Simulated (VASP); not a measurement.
# WSe2 in VASP: further runs

Runs on WSe2. Level: PBE+D3(BJ). Tasks: single point, relaxation of the atoms.

All numbers are computed with VASP 6.6.1; they aren't measurements. Logs are shortened: lines on timing, memory, paths and dates and some standing lists are left out, and cuts for length are marked.

## 1. The cell of the first run

The typed cell holds 6 atoms: a = 3.230 Å, b = 3.273 Å, c = 12.818 Å, α = 90.00°, β = 90.00°, γ = 119.53°.

## 2. Single point, PBE+D3(BJ)

INCAR

```
PREC = Accurate
ENCUT = 520
EDIFF = 1E-6
ISMEAR = 0
SIGMA = 0.02
LREAL = F
LASPH = T
NELM = 60
ALGO = Normal
ISIF = 2
LWAVE = F
LCHARG = F
GGA = PE
IVDW = 12
NBANDS = 35
```

KPOINTS

```
Automatic mesh
0
Gamma
  12 12 2
```

POSCAR

```
WSe2
1.0
    3.2299860014      0.0010253537      0.0000000000
   -1.6140881152      2.8467924761      0.0000000000
    0.0000000000      0.0000000000     12.8181799593
W Se
2 4
Direct
    0.6669628365      0.3339888037      0.2499993853
    0.3330371635      0.6660111963      0.7500006147
    0.3347740239      0.6697723651      0.3819932923
    0.6652243320      0.3302238207      0.8819954905
    0.3347756680      0.6697761793      0.1180045095
    0.6652259761      0.3302276349      0.6180067077
```

Potentials or basis: VASP PAW PBE potentials, release 64 (W_sv, Se).

The run is started by

```sh
$ cat potpaw_PBE.64/W_sv/POTCAR potpaw_PBE.64/Se/POTCAR > POTCAR
$ mpirun -np 1 vasp_std > vasp.out
```

OUTCAR:

```text
PREC = Accurate
   ENCUT = 520
   EDIFF = 1E-6
   ISMEAR = 0
   LREAL = F
   LASPH = T
   NELM = 60
   ISIF = 2
   GGA = PE
   IVDW = 12
 IVDW          = 12

 ion  position               nearest neighbor table
   1  0.667  0.334  0.250-   3 2.53   5 2.53   3 2.53   5 2.53   3 2.54   5 2.54
   2  0.333  0.666  0.750-   6 2.53   4 2.53   6 2.53   4 2.53   6 2.54   4 2.54
   3  0.335  0.670  0.382-   1 2.53   1 2.53   1 2.54
   4  0.665  0.330  0.882-   2 2.53   2 2.53   2 2.54
   5  0.335  0.670  0.118-   1 2.53   1 2.53   1 2.54
   6  0.665  0.330  0.618-   2 2.53   2 2.53   2 2.54

  LATTYP: Found a simple monoclinic cell.
 ALAT       =     3.2299861641
 B/A-ratio  =     3.9684937668
 C/A-ratio  =     1.0131741358
 COS(beta)  =    -0.4929458748

  Lattice vectors:

 A1 = (   3.2299860014,   0.0010253537,   0.0000000000)
 A2 = (   0.0000000000,   0.0000000000, -12.8181799593)
 A3 = (  -1.6140881152,   2.8467924761,   0.0000000000)

Analysis of symmetry for initial positions (statically):
=====================================================================
 Subroutine PRICEL returns:
 Original cell was already a primitive cell.

 Routine SETGRP: Setting up the symmetry group for a
 simple monoclinic supercell.

 Subroutine GETGRP returns: Found  4 space group operations
 (whereof  2 operations were pure point group operations)
 out of a pool of  4 trial point group operations.

The static configuration has the point symmetry S_2 .
 The point group associated with its full space group is C_2h.

Analysis of symmetry for dynamics (positions and initial velocities):
=====================================================================
 Subroutine PRICEL returns:
 Original cell was already a primitive cell.

 Routine SETGRP: Setting up the symmetry group for a
 simple monoclinic supercell.

 Subroutine GETGRP returns: Found  4 space group operations
 (whereof  2 operations were pure point group operations)
 out of a pool of  4 trial point group operations.

The dynamic configuration has the point symmetry S_2 .
 The point group associated with its full space group is C_2h.

 Subroutine INISYM returns: Found  4 space group operations
 (whereof  2 operations are pure point group operations),
 and found     1 'primitive' translations

----------------------------------------------------------------------------------------

[... 100 lines left out ...]
   EDIFF  = 0.1E-05   stopping-criterion for ELM
   LREAL  =      F    real-space projection
   EDIFFG = 0.1E-04   stopping-criterion for IOM
   NSW    =      0    number of steps for IOM
   IBRION =     -1    ionic relax: 0-MD 1-quasi-New 2-CG
   NFREE  =      0    steps in history (QN), initial steepest desc. (CG)
   ISIF   =      2    stress and relaxation
   ISYM   =      2    0-nonsym 1-usesym 2-fastsym
   POTIM  = 0.5000    time-step for ionic-motion
   TEBEG  =    0.0;   TEEND  =   0.0 temperature during run
   PSTRESS=    0.0 pullay stress
   NELECT =      52.0000    total number of electrons
   NUPDOWN=      -1.0000    fix difference up-down
   EMIN   =  10.00;   EMAX   =-10.00  energy-range for DOS
   EFERMI =   0.00;   METHOD = LEGACY
   ISMEAR =     0;   SIGMA  =   0.02  broadening in eV -4-tet -1-fermi 0-gaus
   EFERMI_NEDOS =   21; number of points for ismear=-14 and -15
   IALGO  =     38    algorithm
   IMIX   =      4    mixing-type and parameters
     AMIX     =   0.40;   BMIX     =  1.00
     AMIX_MAG =   1.60;   BMIX_MAG =  1.00
  volume/ion in A,a.u.               =      19.65       132.59
  Fermi-wavevector in a.u.,A,eV,Ry     =   1.246203  2.354983 21.130162  1.553023
  Thomas-Fermi vector in A             =   2.380391
   LORBIT       =      0    0 simple, 1 ext, 2 COOP (PROOUT), +10 PAW based schemes
   GGA     = PE    functional components
   LHFCALC =     F    Hartree Fock is set to
   AEXX    =    0.0000 exact exchange contribution
   IVDW    =    12    specifies the selected vdW correction
   LEPSILON=     F    determine dielectric tensor
   LRPA    =     F    only Hartree local field effects (RPA)
 non-spin polarized calculation
 Gauss-broadening in eV      SIGMA  =   0.02
  energy-cutoff  :      520.00
  volume of cell :      117.89
 maximum number of plane-waves:      3216
   NGX = 13   NGY = 13   NGZ = 47

 number of electron      51.9999996 magnetization

 Free energy of the ion-electron system (eV)
  ---------------------------------------------------
  ext. energy  EPLUGINS =         0.00000000
  ---------------------------------------------------
  free energy    TOTEN  =       -43.03003584 eV

  energy without entropy =      -43.03003584  energy(sigma->0) =      -43.03003584

 E-fermi :   6.8797     XC(G=0): -10.9508

 val. band max:        6.5882611545   @ k =   0.0000   0.0000   0.0000
 cond. band min:       7.4807020197   @ k =  -0.3333   0.1667   0.0000
 fundamental gap:      0.8924408652
 Fermi energy:         6.8796612043

 k-point     1 :       0.0000    0.0000    0.0000
  band No.  band energies     occupation
      1     -67.6828      2.00000
      2     -67.6827      2.00000
      3     -31.9484      2.00000
      4     -31.9483      2.00000
      5     -31.8057      2.00000
      6     -31.8057      2.00000
[... 901 lines left out ...]
     34      11.4600      0.00000
     35      11.4877      0.00000

 [... further k-points ...]

------------------------ aborting loop because EDIFF is reached ----------------------------------------

 Edisp (eV)   -2.88230

 E8    (eV) :    -1.2855

  FORCE on cell =-STRESS in cart. coord.  units (eV):
  Direction    XX          YY          ZZ          XY          YZ          ZX
  --------------------------------------------------------------------------------------
  -------------------------------------------------------------------------------------
  Total       2.47699     0.18597     0.30416    -0.03894     0.00000     0.00000
  in kB      33.66466     2.52750     4.13388    -0.52919     0.00000     0.00000
  external pressure =       13.44 kB  Pullay stress =        0.00 kB

 VOLUME and BASIS-vectors are now :
 -----------------------------------------------------------------------------
  energy-cutoff  :      520.00
  volume of cell :      117.89
      direct lattice vectors                 reciprocal lattice vectors
     3.229986001  0.001025354  0.000000000     0.309543151  0.175506267  0.000000000
    -1.614088115  2.846792476  0.000000000    -0.000111491  0.351209318  0.000000000
     0.000000000  0.000000000 12.818179959     0.000000000  0.000000000  0.078014196

 POSITION                                       TOTAL-FORCE (eV/Angst)
 -----------------------------------------------------------------------------------
      1.61519      0.95148      3.20454         0.000153     -0.001673      0.000000
      0.00070      1.89634      9.61364        -0.000153      0.001673      0.000000
      0.00024      1.90705      4.89646        -0.000067      0.000941      0.048070
      1.61565      0.94076     11.30558         0.000067     -0.000941      0.048070
      0.00024      1.90706      1.51260        -0.000067      0.000941     -0.048070
      1.61565      0.94077      7.92172         0.000067     -0.000941     -0.048070
 -----------------------------------------------------------------------------------
    total drift:                               -0.000371      0.016935     -0.000000

  FREE ENERGIE OF THE ION-ELECTRON SYSTEM (eV)
  ---------------------------------------------------
  free  energy   TOTEN  =       -45.9123310359 eV

  energy  without entropy=      -45.9123310359  energy(sigma->0) =      -45.91233104
```

OSZICAR:

```text
N       E                     dE             d eps       ncg     rms          rms(c)
DAV:   1     0.501554770946E+03    0.50155E+03   -0.27901E+04 11408   0.146E+03
DAV:   2    -0.133506858432E+02   -0.51491E+03   -0.49752E+03 12050   0.393E+02
DAV:   3    -0.441990730149E+02   -0.30848E+02   -0.30248E+02 12630   0.903E+01
DAV:   4    -0.448816747765E+02   -0.68260E+00   -0.67857E+00 12559   0.135E+01
DAV:   5    -0.448902136427E+02   -0.85389E-02   -0.85303E-02 12384   0.165E+00    0.302E+01
DAV:   6    -0.434239123571E+02    0.14663E+01   -0.56000E+00 11632   0.157E+01    0.109E+01
DAV:   7    -0.432180572500E+02    0.20586E+00   -0.28969E+00 10954   0.809E+00    0.567E+00
DAV:   8    -0.430287265608E+02    0.18933E+00   -0.41781E-01 11431   0.442E+00    0.133E+00
DAV:   9    -0.430320554196E+02   -0.33289E-02   -0.63115E-02 12118   0.122E+00    0.969E-01
DAV:  10    -0.430300671463E+02    0.19883E-02   -0.14159E-02 11219   0.804E-01    0.133E-01
DAV:  11    -0.430300928470E+02   -0.25701E-04   -0.17390E-03 11205   0.270E-01    0.194E-01
DAV:  12    -0.430300413959E+02    0.51451E-04   -0.66771E-05 12030   0.523E-02    0.121E-01
DAV:  13    -0.430300349589E+02    0.64370E-05   -0.89106E-05 11348   0.570E-02    0.833E-03
DAV:  14    -0.430300358407E+02   -0.88179E-06   -0.59810E-06 11533   0.128E-02
   1 F= -.45912331E+02 E0= -.45912331E+02  d E =-.250536E-96
```

stdout:

```text
POSCAR found type information on POSCAR W Se
 POSCAR found :  2 types and       6 ions
 scaLAPACK will be used
 LDA part: xc-table for (Slater+PW92), standard interpolation
 POSCAR, INCAR and KPOINTS ok, starting setup
 FFT: planning ... GRIDC
 FFT: planning ... GRID_SOFT
 FFT: planning ... GRID
 WAVECAR not read
 entering main loop
```

It took 10 min on 1 thread of AMD EPYC 7R43 (Zen 3), shared host; peak memory 0.56 GiB.

Results:

```yaml
Free_energy: -45.9123 eV
Pressure: 1.3 GPa
Largest_force: 0.048 eV/Å
Band_gap_on_the_k_mesh: 0.89 eV (least direct gap 1.64 eV)
Dispersion_energy_per_atom: -0.480 eV
```

Forces in eV/Å, atoms in the order of the input:
```
W    0.000 -0.002  0.000
W    0.000  0.002  0.000
Se   0.000  0.001  0.048
Se   0.000 -0.001  0.048
Se   0.000  0.001 -0.048
Se   0.000 -0.001 -0.048
```

Stress tensor (GPa, compression positive):
```
 3.37 -0.05  0.00
-0.05  0.25  0.00
 0.00  0.00  0.41
```

Caveat: spin-orbit coupling is left out, which moves the levels of the heavy elements. A k mesh can miss the band edges.

(Continued in part 2 of 2.)
